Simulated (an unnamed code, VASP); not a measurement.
One calculation of Pt, two programs

```
Pt
1.0
     0.00000    2.05220    2.05220
     2.05220    0.00000    2.05220
     2.05220    2.05220    0.00000
Pt
1
Direct
  0.00000 0.00000 0.00000
```

Alike in both runs: task single point; functional BLYP; k mesh 22 × 22 × 22; occupations fermi-dirac, width 0.05 eV; collinear spin.

```csv
,VASP,unnamed code
version,VASP 6.6.1,unnamed code
potentials or method,"VASP PAW PBE potentials, release 64 (Pt)","plane waves (420 eV) with PAW, scalar-relativistic"
plane-wave cutoff (eV),520,420
valence electrons in the cell,10,18
```

|  | VASP | unnamed code | unnamed code less VASP |
| --- | --- | --- | --- |
| pressure (GPa) | -6.2 | -6.9 | -0.79 |
| net moment per atom (μB) | 0.00 | 0.00 | -0.001 |

VASP's potentials were made for PBE, not for BLYP. VASP's potentials hold 10 valence electrons a cell and the unnamed code's 18, so a difference there can come from the potentials and not from the codes. The unnamed code's warnings: seeded moment not kept.

Spin-orbit coupling is off throughout.
